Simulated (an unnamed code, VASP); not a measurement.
One calculation of MoSeS, two programs

The input INCAR:

```
  ALGO = Normal
  DIPOL = 0.5 0.5 0.369
  EDIFF = 1E-6
  ENCUT = 400
  GGA = CA
  GGA_COMPAT = False
  IDIPOL = 3
  ISIF = 2
  ISMEAR = 0
  LASPH = True
  LCHARG = False
  LDIPOL = True
  LREAL = False
  LWAVE = False
  NBANDS = 20
  NELM = 120
  NELMDL = -8
  PREC = Accurate
  SIGMA = 0.04
```

File KPOINTS:

```
k-points
0
Gamma
  12 12 1
```

The input POSCAR:

```
MoSeS
1.0
    3.1834688577      0.0000000000      0.0000000000
   -1.5917344288      2.7569649029      0.0000000000
    0.0000000000      0.0000000000     24.4000000000
S Mo Se
1 1 1
Direct
    0.6666666667      0.3333333333      0.3044893620
    0.3333333333      0.6666666667      0.3667154742
    0.6666666667      0.3333333333      0.4359739809
```

Input for the unnamed code:

```yaml
crystal:
  lattice:
    - [3.1834688577, 0.0, 0.0]
    - [-1.5917344288, 2.7569649029, 0.0]
    - [0.0, 0.0, 24.4]
  atoms:
    - { symbol: S, position: [0.6666666667, 0.3333333333, 0.304489362] }
    - { symbol: Mo, position: [0.3333333333, 0.6666666667, 0.3667154742] }
    - { symbol: Se, position: [0.6666666667, 0.3333333333, 0.4359739809] }
basis:
  ecutwfc: 420
kpoints:
  mp_grid: { grid: [12, 12, 1] }
hamiltonian:
  xc: lda
  pseudopotentials: { kind: paw, paw: { folder: soft_1 } }
scf:
  occupations: { method: gaussian, width: 0.04 }
  n_extra_bands: 7
  max_iter: 160
output:
  forces: true
  eigenvalues: true
  write_density: true
  write_potential: true
  elf: true
  volumetric_format: npy
efield:
  axis: 3
  dipole_correction: true
```

Alike in both runs: task single point; functional LDA; k mesh 12 × 12 × 1; occupations gaussian, width 0.04 eV; no spin polarisation.

|  | VASP | unnamed code |
| --- | --- | --- |
| version | VASP 6.6.1 | unnamed code |
| potentials or method | VASP PAW LDA potentials, release 64 (S, Mo_sv, Se) | scalar-relativistic, plane waves, PAW |
| plane-wave cutoff (eV) | 400 | 420 |
| valence electrons in the cell | 26 | 36 |

The unnamed code gave:

* gap on the k mesh at the Fermi level (eV): 1.75
* least direct gap on the mesh (eV): 1.75
* rms of the force components (eV/Å): 0.005

Estimate VASP's values.

gap on the k mesh at the Fermi level (eV): 1.75; least direct gap on the mesh (eV): 1.75; rms of the force components (eV/Å): 0.030.

The unnamed code warns that its potentials were made for another functional, while VASP's fit it. LDA's correlation is that of Perdew and Zunger in VASP and of Perdew and Wang (1992) in the unnamed code. Atom by atom the forces differ by 0.034 eV/Å (rms over components). VASP's potentials hold 26 valence electrons a cell and the unnamed code's 36, so a difference there can come from the potentials and not from the codes. The unnamed code's warnings: xc potential rough in thin density.

How long it took:

|  | unnamed code | VASP |
| --- | --- | --- |
| wall time | 4.2 s | not given |
| run on | 2 threads | 1 core |
| processor | Intel Xeon 6975P-C (Granite Rapids) | Intel Xeon 8259CL |
| launch command | `dft run input.yaml --threads 2 --pin off --max-ram 5120MiB --backend cpu --events-out ev --progress --plain --runs-dir out` | `mpirun -np 1 vasp_std > vasp.out` |

Each run was timed once on a host shared with other jobs, which can slow it. A run may also have computed things that aren't shown. The unnamed code was a development build. These times show the scale of the cost.
